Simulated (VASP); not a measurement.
# Al (C222_1) in VASP: notebook

Al is run at these levels: PBE+D3(BJ); tasks: single point.

Everything below comes from runs of VASP 6.6.1. Logs are shortened: lines on timing, memory, paths and dates and some standing lists are left out, and cuts for length are marked.

## 1. The cell of the first run

It takes space group C222_1 (No. 20, orthorhombic). The conventional cell has a = 2.814 Å, b = 4.875 Å, c = 9.241 Å, α = 90.00°, β = 90.00°, γ = 90.00°. Within 3.5 Å of Al (site symmetry 2) lie 12 Al at 2.66 to 3.02 Å. Al (site symmetry 2) has 12 Al at 2.66 to 3.02 Å within 3.5 Å.

## 2. Single point, PBE+D3(BJ) (atoms displaced along a vibrational mode)

Input file INCAR:

```
ALGO = Fast ; EDIFF = 1E-6
ENCUT = 520 ; GGA = PE
ISIF = 2 ; ISMEAR = 0
IVDW = 12 ; LASPH = True
LCHARG = False ; LREAL = False
LWAVE = False ; NBANDS = 14
NELM = 60 ; PREC = Accurate
SIGMA = 0.15
```

Input file KPOINTS:

```
k-points
0
Gamma
  18 18 4
```

Input file POSCAR:

```
Al
1.0
    2.8144222649      0.0000000000      0.0000000000
   -1.4072111325      2.4373611784      0.0000000000
    0.0000000000      0.0000000000      9.2410470711
Al
4
Direct
   -0.1294048887      0.0000000000      0.0000000000
    0.3333333333      0.6666666667      0.2500000000
    0.1294048887      0.0000000000      0.5000000000
    0.6666666667      0.3333333333      0.7500000000
```

Potentials or basis: VASP PAW PBE potentials, release 64 (Al).

The run is started by

```console
$ cat potpaw_PBE.64/Al/POTCAR > POTCAR
$ mpirun -np 1 vasp_std > vasp.out
```

OUTCAR:

```text
EDIFF = 1E-6
   ENCUT = 520
   GGA = PE
   ISIF = 2
   ISMEAR = 0
   IVDW = 12
   LASPH = True
   LREAL = False
   NELM = 60
   PREC = Accurate
 IVDW          = 12

 ion  position               nearest neighbor table
   1  0.871  0.000  0.000-   4 2.66   2 2.66   2 2.85   4 2.85   2 3.02   4 3.02
   2  0.333  0.667  0.250-   3 2.66   1 2.66   1 2.85   3 2.85   1 3.02   3 3.02
   3  0.129  0.000  0.500-   2 2.66   4 2.66   4 2.85   2 2.85   4 3.02   2 3.02
   4  0.667  0.333  0.750-   1 2.66   3 2.66   3 2.85   1 2.85   3 3.02   1 3.02

  LATTYP: Found a hexagonal cell.
 ALAT       =     2.8144222649
 C/A-ratio  =     3.2834614714

  Lattice vectors:

 A1 = (   2.8144222649,   0.0000000000,   0.0000000000)
 A2 = (  -1.4072111325,   2.4373611784,   0.0000000000)
 A3 = (   0.0000000000,   0.0000000000,   9.2410470711)

Analysis of symmetry for initial positions (statically):
=====================================================================
 Subroutine PRICEL returns:
 Original cell was already a primitive cell.

 Routine SETGRP: Setting up the symmetry group for a
 hexagonal supercell.

 Subroutine GETGRP returns: Found  4 space group operations
 (whereof  2 operations were pure point group operations)
 out of a pool of 24 trial point group operations.

The static configuration has the point symmetry C_2 .
 The point group associated with its full space group is D_2 .

Analysis of symmetry for dynamics (positions and initial velocities):
=====================================================================
 Subroutine PRICEL returns:
 Original cell was already a primitive cell.

 Routine SETGRP: Setting up the symmetry group for a
 hexagonal supercell.

 Subroutine GETGRP returns: Found  4 space group operations
 (whereof  2 operations were pure point group operations)
 out of a pool of 24 trial point group operations.

The dynamic configuration has the point symmetry C_2 .
 The point group associated with its full space group is D_2 .

 Subroutine INISYM returns: Found  4 space group operations
 (whereof  2 operations are pure point group operations),
 and found     1 'primitive' translations

----------------------------------------------------------------------------------------

                                     Primitive cell

  volume of cell :      63.3914

  direct lattice vectors                    reciprocal lattice vectors
     2.814422265  0.000000000  0.000000000     0.355312709  0.205139888  0.000000000
    -1.407211133  2.437361178  0.000000000     0.000000000  0.410279777  0.000000000
     0.000000000  0.000000000  9.241047071     0.000000000  0.000000000  0.108212846

  length of vectors
     2.814422265  2.814422265  9.241047071     0.410279777  0.410279777  0.108212846

  position of ions in fractional coordinates (direct lattice)
     0.870595111  0.000000000  0.000000000
     0.333333333  0.666666667  0.250000000
     0.129404889  0.000000000  0.500000000
     0.666666667  0.333333333  0.750000000

  ion indices of the primitive-cell ions
   primitive index   ion index
                 1           1
                 2           2
                 3           3
                 4           4

----------------------------------------------------------------------------------------

 KPOINTS: k-points

Automatic generation of k-mesh.
 Grid dimensions read from file:
 generate k-points for:   18   18    4

 Generating k-lattice:

  Cartesian coordinates                     Fractional coordinates (reciprocal lattice)
     0.019739595  0.011396660  0.000000000     0.055555556  0.000000000  0.000000000
     0.000000000  0.022793321  0.000000000     0.000000000  0.055555556  0.000000000
     0.000000000  0.000000000  0.027053211     0.000000000  0.000000000  0.250000000

  Length of vectors
     0.022793321  0.022793321  0.027053211

  Shift w.r.t. Gamma in fractional coordinates (k-lattice)
     0.000000000  0.000000000  0.000000000

 Subroutine IBZKPT returns following result:
 ===========================================

 Found    273 irreducible k-points:

 Following reciprocal coordinates:
            Coordinates               Weight
  0.000000  0.000000  0.000000      1.000000
  0.055556  0.000000  0.000000      4.000000
  0.000000  0.055556  0.000000      2.000000
  0.111111  0.000000  0.000000      4.000000
  0.000000  0.111111  0.000000      2.000000
  0.166667  0.000000  0.000000      4.000000
[... 16 lines left out ...]
 -0.055556  0.166667  0.000000      4.000000
 -0.166667  0.111111  0.000000      4.000000
 [... further k-points ...]
   k-points           NKPTS =    273   k-points in BZ     NKDIM =    273   number of bands    NBANDS=     14
   number of dos      NEDOS =    301   number of ions     NIONS =      4
   total plane-waves  NPLWV =  40320
   dimension x,y,z NGX =    24 NGY =   24 NGZ =   70
   dimension x,y,z NGXF=    48 NGYF=   48 NGZF=  140
   ions per type =               4
   NGX,Y,Z   is equivalent  to a cutoff of  14.18, 14.18, 12.59 a.u.
   NGXF,Y,Z  is equivalent  to a cutoff of  28.35, 28.35, 25.19 a.u.
 SYSTEM =  unknown system
   PREC   = accura    normal or accurate (medium, high low for compatibility)
   ISTART =      0    job   : 0-new  1-cont  2-samecut
   ICHARG =      2    charge: 1-file 2-atom 10-const
   ISPIN  =      1    spin polarized calculation?
   LNONCOLLINEAR =      F non collinear calculations
   LSORBIT =      F    spin-orbit coupling
   LASPH  =      T    aspherical Exc in radial PAW
   ENCUT  =  520.0 eV  38.22 Ry    6.18 a.u.   5.23  5.23 17.18*2*pi/ulx,y,z
   NELM   =     60;   NELMIN=  2; NELMDL= -5     # of ELM steps
   EDIFF  = 0.1E-05   stopping-criterion for ELM
   LREAL  =      F    real-space projection
   EDIFFG = 0.1E-04   stopping-criterion for IOM
   NSW    =      0    number of steps for IOM
   IBRION =     -1    ionic relax: 0-MD 1-quasi-New 2-CG
   NFREE  =      0    steps in history (QN), initial steepest desc. (CG)
   ISIF   =      2    stress and relaxation
   ISYM   =      2    0-nonsym 1-usesym 2-fastsym
   POTIM  = 0.5000    time-step for ionic-motion
   TEBEG  =    0.0;   TEEND  =   0.0 temperature during run
   PSTRESS=    0.0 pullay stress
   NELECT =      12.0000    total number of electrons
   NUPDOWN=      -1.0000    fix difference up-down
   EMIN   =  10.00;   EMAX   =-10.00  energy-range for DOS
   EFERMI =   0.00;   METHOD = LEGACY
   ISMEAR =     0;   SIGMA  =   0.15  broadening in eV -4-tet -1-fermi 0-gaus
   EFERMI_NEDOS =   21; number of points for ismear=-14 and -15
   IALGO  =     68    algorithm
   IMIX   =      4    mixing-type and parameters
     AMIX     =   0.40;   BMIX     =  1.00
     AMIX_MAG =   1.60;   BMIX_MAG =  1.00
  volume/ion in A,a.u.               =      15.85       106.95
  Fermi-wavevector in a.u.,A,eV,Ry     =   0.939994  1.776331 12.021957  0.883589
  Thomas-Fermi vector in A             =   2.067362
   LORBIT       =      0    0 simple, 1 ext, 2 COOP (PROOUT), +10 PAW based schemes
   GGA     = PE    functional components
   LHFCALC =     F    Hartree Fock is set to
   AEXX    =    0.0000 exact exchange contribution
   IVDW    =    12    specifies the selected vdW correction
   LEPSILON=     F    determine dielectric tensor
   LRPA    =     F    only Hartree local field effects (RPA)
 non-spin polarized calculation
 RMM-DIIS sequential band-by-band and
 Gauss-broadening in eV      SIGMA  =   0.15
  energy-cutoff  :      520.00
  volume of cell :       63.39
 maximum number of plane-waves:      1724
 NGX is ok and might be reduce to    24

 number of electron      12.0000000 magnetization

 Free energy of the ion-electron system (eV)
  ---------------------------------------------------
  ext. energy  EPLUGINS =         0.00000000
  ---------------------------------------------------
  free energy    TOTEN  =       -14.80125796 eV

  energy without entropy =      -14.78453938  energy(sigma->0) =      -14.79289867

 E-fermi :   8.3914     XC(G=0): -10.3403

 val. band max:        8.3902513541   @ k =  -0.0556   0.4444   0.0000
 cond. band min:       8.4026253762   @ k =   0.4444   0.1111   0.2500
 fundamental gap:      0.0123740221
 Fermi energy:         8.3914158488

 k-point     1 :       0.0000    0.0000    0.0000
  band No.  band energies     occupation
      1      -2.9920      2.00000
      2      -1.2716      2.00000
      3      -1.2685      2.00000
      4       3.6284      2.00000
      5       3.9255      2.00000
      6      11.8094      0.00000
      7      11.8151      0.00000
      8      19.5457      0.00000
      9      19.5495      0.00000
     10      19.7725      0.00000
     11      19.8107      0.00000
     12      20.4341      0.00000
     13      20.6721      0.00000
     14      20.7403      0.00000

 k-point     2 :       0.0556    0.0000    0.0000
  band No.  band energies     occupation
      1      -2.9152      2.00000
      2      -1.1957      2.00000
      3      -1.1926      2.00000
      4       3.6992      2.00000
      5       4.0005      2.00000
      6      11.8664      0.00000
      7      11.8782      0.00000
      8      17.9211      0.00000
      9      18.5073      0.00000
     10      19.1373      0.00000
     11      19.2196      0.00000
     12      19.5763      0.00000
     13      19.8753      0.00000
     14      20.1256      0.00000
[... 343 lines left out ...]
      1      -2.4549      2.00000
      2      -0.7412      2.00000
      3      -0.7382      2.00000
      4       4.1246      2.00000
      5       4.4465      2.00000
      6      12.1655      0.00000
      7      12.2401      0.00000
      8      14.7711      0.00000
      9      15.9575      0.00000
     10      16.1161      0.00000
     11      16.2245      0.00000
     12      17.3314      0.00000
     13      17.4173      0.00000
     14      19.6059      0.00000

 k-point    24 :      -0.1667    0.1111    0.0000
  band No.  band energies     occupation
      1      -2.4549      2.00000
      2      -0.7412      2.00000
      3      -0.7382      2.00000
      4       4.1240      2.00000
      5       4.4471      2.00000
      6      12.1498      0.00000
      7      12.2232      0.00000
      8      14.8715      0.00000
      9      15.9159      0.00000
     10      16.1107      0.00000
     11      16.1519      0.00000
     12      17.3218      0.00000
     13      17.4642      0.00000
     14      19.6578      0.00000

 [... further k-points ...]

------------------------ aborting loop because EDIFF is reached ----------------------------------------

 Edisp (eV)   -1.40308

 E8    (eV) :    -0.6278

  FORCE on cell =-STRESS in cart. coord.  units (eV):
  Direction    XX          YY          ZZ          XY          YZ          ZX
  --------------------------------------------------------------------------------------
  -------------------------------------------------------------------------------------
  Total       0.03716     0.10579     1.22707    -0.00000     0.00000     0.00000
  in kB       0.93921     2.67373    31.01330    -0.00000     0.00000     0.00000
  external pressure =       11.54 kB  Pullay stress =        0.00 kB

 VOLUME and BASIS-vectors are now :
 -----------------------------------------------------------------------------
  energy-cutoff  :      520.00
  volume of cell :       63.39
      direct lattice vectors                 reciprocal lattice vectors
     2.814422265  0.000000000  0.000000000     0.355312709  0.205139888  0.000000000
    -1.407211133  2.437361178  0.000000000     0.000000000  0.410279777  0.000000000
     0.000000000  0.000000000  9.241047071     0.000000000  0.000000000  0.108212846

 POSITION                                       TOTAL-FORCE (eV/Angst)
 -----------------------------------------------------------------------------------
      2.45022      0.00000      0.00000         0.313853      0.000000      0.000000
     -0.00000      1.62491      2.31026         0.000000     -0.179718      0.000000
      0.36420      0.00000      4.62052        -0.313853      0.000000      0.000000
      1.40721      0.81245      6.93079        -0.000000      0.179718      0.000000
 -----------------------------------------------------------------------------------
    total drift:                                0.000000      0.000000      0.000000

  FREE ENERGIE OF THE ION-ELECTRON SYSTEM (eV)
  ---------------------------------------------------
  free  energy   TOTEN  =       -16.2043366812 eV

  energy  without entropy=      -16.1876180980  energy(sigma->0) =      -16.19597739
```

It took 3.3 min on 1 thread of Intel Xeon Platinum 8259CL at 2.50GHz (Skylake/Cascade Lake), shared host; peak memory 0.32 GiB.

What came out:

```
Free energy                : -16.2043 eV
Pressure                   : 1.2 GPa
Largest force              : 0.314 eV/Å
Band gap on the k mesh     : zero (bands 6 and 7 overlap by 5.55 eV)
Dispersion energy per atom : -0.351 eV
```

Forces on the atoms (eV/Å):
```
Al   0.314  0.000  0.000
Al   0.000 -0.180  0.000
Al  -0.314  0.000  0.000
Al   0.000  0.180  0.000
```

Caveat: the cell differs from its parent crystal (atoms displaced along a vibrational mode).

## 3. Single point, PBE+D3(BJ) (atoms displaced along a vibrational mode)

Input file INCAR:

```
PREC = Accurate ; ENCUT = 520
EDIFF = 1E-7 ; ISMEAR = 0
SIGMA = 0.15 ; LREAL = False
LASPH = True ; NELM = 80
ALGO = Fast ; ISIF = 2
LWAVE = False ; LCHARG = False
GGA = PE ; IVDW = 12
NBANDS = 14
```

Input file KPOINTS:

```
Automatic mesh
0
Gamma
  18 18 4
```

Input file POSCAR:

```
Al
1.0
    2.8144222649      0.0000000000      0.0000000000
   -1.4072111325      2.4373611784      0.0000000000
    0.0000000000      0.0000000000      9.2410470711
Al
4
Direct
   -0.0431349629      0.0000000000      0.0000000000
    0.3333333333      0.6666666667      0.2500000000
    0.0431349629      0.0000000000      0.5000000000
    0.6666666667      0.3333333333      0.7500000000
```

Potentials or basis: VASP PAW PBE potentials, release 64 (Al).

The run is started by

```console
$ cat potpaw_PBE.64/Al/POTCAR > POTCAR
$ mpirun -np 1 vasp_std > vasp.out
```

OUTCAR:

```text
PREC = Accurate
   ENCUT = 520
   EDIFF = 1E-7
   ISMEAR = 0
   LREAL = False
   LASPH = True
   NELM = 80
   ISIF = 2
   GGA = PE
   IVDW = 12
 IVDW          = 12

 ion  position               nearest neighbor table
   1  0.957  0.000  0.000-   4 2.77   2 2.77   2 2.83   4 2.83   2 2.89   4 2.89
   2  0.333  0.667  0.250-   3 2.77   1 2.77   1 2.83   3 2.83   1 2.89   3 2.89
   3  0.043  0.000  0.500-   2 2.77   4 2.77   4 2.83   2 2.83   4 2.89   2 2.89
   4  0.667  0.333  0.750-   1 2.77   3 2.77   3 2.83   1 2.83   3 2.89   1 2.89

[... 616 lines left out ...]
  Direction    XX          YY          ZZ          XY          YZ          ZX
  --------------------------------------------------------------------------------------
  -------------------------------------------------------------------------------------
  Total      -0.02961    -0.03022     0.22148     0.00000     0.00000     0.00000
  in kB      -0.74827    -0.76373     5.59777     0.00000     0.00000     0.00000
  external pressure =        1.36 kB  Pullay stress =        0.00 kB

 VOLUME and BASIS-vectors are now :
 -----------------------------------------------------------------------------
  energy-cutoff  :      520.00
  volume of cell :       63.39
      direct lattice vectors                 reciprocal lattice vectors
     2.814422265  0.000000000  0.000000000     0.355312709  0.205139888  0.000000000
    -1.407211133  2.437361178  0.000000000     0.000000000  0.410279777  0.000000000
     0.000000000  0.000000000  9.241047071     0.000000000  0.000000000  0.108212846

 POSITION                                       TOTAL-FORCE (eV/Angst)
 -----------------------------------------------------------------------------------
      2.69302      0.00000      0.00000         0.099003      0.000000      0.000000
     -0.00000      1.62491      2.31026         0.000000     -0.020858      0.000000
      0.12140      0.00000      4.62052        -0.099003      0.000000      0.000000
      1.40721      0.81245      6.93079        -0.000000      0.020858      0.000000
 -----------------------------------------------------------------------------------
    total drift:                               -0.000000      0.000000      0.000000

  FREE ENERGIE OF THE ION-ELECTRON SYSTEM (eV)
  ---------------------------------------------------
  free  energy   TOTEN  =       -16.3035545038 eV

  energy  without entropy=      -16.2854611643  energy(sigma->0) =      -16.29450783
```

Wall time 4.5 min (1 thread of Intel Xeon Platinum 8259CL at 2.50GHz (Skylake/Cascade Lake), shared host); peak memory 0.32 GiB.

What came out:

```yaml
Free_energy: -16.3036 eV
Pressure: 0.1 GPa
Largest_force: 0.099 eV/Å
Band_gap_on_the_k_mesh: zero (bands 6 and 7 overlap by 5.51 eV)
Dispersion_energy_per_atom: -0.351 eV
```

Forces on the atoms (eV/Å):
```
Al   0.099  0.000  0.000
Al   0.000 -0.021  0.000
Al  -0.099  0.000  0.000
Al   0.000  0.021  0.000
```

Stress tensor (GPa, compression positive):
```
-0.07  0.00  0.00
 0.00 -0.08  0.00
 0.00  0.00  0.56
```

Caveat: the cell differs from its parent crystal (atoms displaced along a vibrational mode).

## 4. Single point, PBE+D3(BJ) (atoms displaced along a vibrational mode)

Input file INCAR:

```
PREC = Accurate
ENCUT = 520
EDIFF = 1E-7
ISMEAR = 0
SIGMA = 0.15
LREAL = F
LASPH = T
NELM = 60
ALGO = Fast
ISIF = 2
LWAVE = F
LCHARG = F
GGA = PE
IVDW = 12
NBANDS = 14
```

KPOINTS is that of step 3.

Input file POSCAR:

```
Al
1.0
    2.8144222649      0.0000000000      0.0000000000
   -1.4072111325      2.4373611784      0.0000000000
    0.0000000000      0.0000000000      9.2410470711
Al
4
Direct
   -0.1725398516      0.0000000000      0.0000000000
    0.3333333333      0.6666666667      0.2500000000
    0.1725398516      0.0000000000      0.5000000000
    0.6666666667      0.3333333333      0.7500000000
```

The run is started by

```console
$ cat potpaw_PBE.64/Al/POTCAR > POTCAR
$ mpirun -np 1 vasp_std > vasp.out
```

It took 4.2 min on 1 thread of Intel Xeon Platinum 8259CL at 2.50GHz (Skylake/Cascade Lake), shared host; peak memory 0.32 GiB.

Results (log left out):

```yaml
Free_energy: -16.1145 eV
Pressure: 2.0 GPa
Largest_force: 0.425 eV/Å
Band_gap_on_the_k_mesh: zero (bands 6 and 7 overlap by 5.53 eV)
Dispersion_energy_per_atom: -0.351 eV
```

Forces in eV/Å, atoms in the order of the input:
```
Al   0.425  0.000  0.000
Al   0.000 -0.308  0.000
Al  -0.425  0.000  0.000
Al   0.000  0.308  0.000
```

Stress tensor (GPa, compression positive):
```
0.16 0.00 0.00
0.00 0.54 0.00
0.00 0.00 5.26
```

Levels at points of the mesh, in eV from the Fermi level:
| k point | band 4 | band 5 | band 6 | band 7 | band 8 | band 9 |
| --- | --- | --- | --- | --- | --- | --- |
| (0.00, 0.00, 0.00) | -4.77 | -4.46 | 3.40 | 3.40 | 11.07 | 11.20 |
| (0.50, 0.00, 0.00) | -3.86 | -3.45 | -3.44 | 0.99 | 1.13 | 1.53 |
| (0.00, 0.50, 0.00) | -3.94 | -3.33 | -3.26 | 0.77 | 1.27 | 1.38 |
| (0.00, 0.00, 0.50) | -7.54 | -0.94 | -0.94 | 8.22 | 8.22 | 11.51 |
| (0.50, 0.00, 0.50) | -4.87 | -2.06 | -2.06 | -1.03 | -1.03 | 4.47 |
| (0.00, 0.50, 0.50) | -4.86 | -1.89 | -1.89 | -1.18 | -1.18 | 4.48 |

Caveat: the cell differs from its parent crystal (atoms displaced along a vibrational mode); the stress differs along the axes, from 0 to 5 GPa.

(Part 1 of 2 ends here.)

The gap in the log of VASP goes by the Fermi energy; the results here count the filled bands.